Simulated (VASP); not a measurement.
Wanted: the native input for a VASP 6.6.1 run.

```yaml
Task: single point
Functional: r2SCAN
Potentials_or_basis: VASP PAW PBE potentials, release 64 (V_sv, N)
Cutoff: 520 eV
k_mesh: 12 × 12 × 12
Occupations: gaussian, width 0.1 eV
Spin: no spin polarisation
Dipole_correction: no
Further_INCAR_settings: ALGO = Normal; EDIFF = 1e-06; NBANDS = 32
```

The system is VN2.

```
V N
1.0
    -2.16608    2.16608    2.48497
     2.16608   -2.16608    2.48497
     2.16608    2.16608   -2.48497
V N
2 4
Direct
  0.25000 0.25000 0.00000
  0.75000 0.75000 0.00000
  0.11336 0.61336 0.72671
  0.61336 0.88664 0.50000
  0.88664 0.38664 0.27329
  0.38664 0.11336 0.50000
```

This cell differs from its parent crystal: volume scaled by 1.03, then relaxed in part.

One way to write it, as run:

POSCAR

```
VN2
1.0
   -2.1660837508      2.1660837508      2.4849733359
    2.1660837508     -2.1660837508      2.4849733359
    2.1660837508      2.1660837508     -2.4849733359
V N
2 4
Direct
    0.2500000000      0.2500000000      0.0000000000
    0.7500000000      0.7500000000      0.0000000000
    0.1133552140      0.6133552140      0.7267104279
    0.6133552140      0.8866447860      0.5000000000
    0.8866447860      0.3866447860      0.2732895721
    0.3866447860      0.1133552140      0.5000000000
```

INCAR.step1

```
PREC = Accurate
ENCUT = 520
ISMEAR = 0
SIGMA = 0.1
LREAL = False
LASPH = True
NELM = 100
NBANDS = 32
GGA = PE
ALGO = Normal
EDIFF = 1E-4
LWAVE = True
LCHARG = False
```

INCAR.step2

```
PREC = Accurate
ENCUT = 520
EDIFF = 1E-6
ISMEAR = 0
SIGMA = 0.1
LREAL = False
LASPH = True
NELM = 100
ALGO = Normal
ISIF = 2
LWAVE = False
LCHARG = False
METAGGA = R2SCAN
LMIXTAU = True
NBANDS = 32
ISTART = 1
```

KPOINTS

```
regular mesh
0
Gamma
  12 12 12
```

Potentials or basis: VASP PAW PBE potentials, release 64 (V_sv, N).

Launch:

```console
$ cat potpaw_PBE.64/V_sv/POTCAR potpaw_PBE.64/N/POTCAR > POTCAR
$ cp INCAR.step1 INCAR
$ mpirun -np 1 vasp_std > vasp.out
$ cp INCAR.step2 INCAR
$ mpirun -np 1 vasp_std > vasp.out
```

It gave:

- Pressure: -8.0 GPa
- Largest force: 0.078 eV/Å
- Band gap on the k mesh: zero (band 23 reaches 11.44 eV, above the bottom of band 24 at 11.02 eV)

Caveat: the PAW data sets were made with another functional, which shifts forces and pressure a little; the run has no spin polarisation.

It took 7.7 min on 1 thread of Intel(R) Xeon(R) 6975P-C (Granite Rapids), on a shared host, peak memory 0.31 GiB.
